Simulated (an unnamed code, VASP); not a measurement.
## Two plane-wave programs on Ti

File POSCAR:

```
Ti
1.0
   -1.5039527542      1.6258948694      1.6258948694
    1.5039527542     -1.6258948694      1.6258948694
    1.5039527542      1.6258948694     -1.6258948694
Ti
1
Direct
    0.0000000000      0.0000000000      0.0000000000
```

The input INCAR.step1:

```
SYSTEM = Ti
  PREC = Accurate
  ENCUT = 520
  ISMEAR = 0
  SIGMA = 0.15
  LREAL = .False.
  LASPH = .True.
  NELM = 80
  NBANDS = 12
  GGA = PE
  ALGO = Normal
  EDIFF = 1E-4
  LWAVE = .True.
  LCHARG = .False.
```

File INCAR.step2:

```
SYSTEM = Ti
  PREC = Accurate
  ENCUT = 520
  EDIFF = 1E-6
  ISMEAR = 0
  SIGMA = 0.15
  LREAL = .False.
  LASPH = .True.
  NELM = 80
  ALGO = Normal
  ISIF = 2
  LWAVE = .False.
  LCHARG = .False.
  METAGGA = R2SCAN
  LMIXTAU = .True.
  NBANDS = 12
  ISTART = 1
```

Contents of KPOINTS:

```
regular mesh
0
Gamma
  26 26 26
  0 0 0
```

Input for the unnamed code:

```yaml
crystal:
  lattice:
    - [-1.5039527542, 1.6258948694, 1.6258948694]
    - [1.5039527542, -1.6258948694, 1.6258948694]
    - [1.5039527542, 1.6258948694, -1.6258948694]
  atoms:
    - { symbol: Ti, position: [0.0, 0.0, 0.0] }
basis:
  ecutwfc: 500
kpoints:
  mp_grid: { grid: [26, 26, 26] }
hamiltonian:
  xc: r2scan
scf:
  occupations: { method: gaussian, width: 0.15 }
output:
  forces: true
  stress: true
  eigenvalues: true
  write_density: true
  write_potential: true
  elf: true
  volumetric_format: npy
```

Change from the starting cell: strain -0.0750 x Voigt [1, 0, 0, 0, 0, 0], atoms carried along.

Alike in both runs: task single point; functional r2SCAN; k mesh 26 × 26 × 26; occupations gaussian, width 0.15 eV; no spin polarisation.

|  | VASP | unnamed code |
| --- | --- | --- |
| version | VASP 6.6.1 | unnamed code |
| potentials or method | VASP PAW PBE potentials, release 64 (Ti_sv) | scalar-relativistic, plane waves, PAW |
| plane-wave cutoff (eV) | 520 | 500 |
| valence electrons in the cell | 12 | 12 |

The unnamed code gave:

- gap on the k mesh at the Fermi level (eV): none
- pressure (GPa): 10.1
- traceless stress, the component that is largest in VASP (GPa): -1.78

Which values does VASP return?

gap on the k mesh at the Fermi level (eV): none; pressure (GPa): 10.5; traceless stress, the component that is largest in VASP (GPa): -1.79.

VASP's potentials were made for PBE, not for r2SCAN. A gap of «none» marks a metal or a gap that the smearing closes.

Run times:

|  | unnamed code | VASP |
| --- | --- | --- |
| wall time | 36 s | not given |
| run on | 1 thread | 1 core |
| processor | Arm Neoverse V1 | virtual AMD Turin |
| launch command | `dft run input.yaml --threads 1 --pin off --max-ram 2560MiB --backend cpu --events-out ev --progress --plain --runs-dir out` | `mpirun -np 1 vasp_std > vasp.out` |

Each time is that of a single run on a shared host, so it is rough. A run may also have computed things that aren't shown. The unnamed code was a development build.
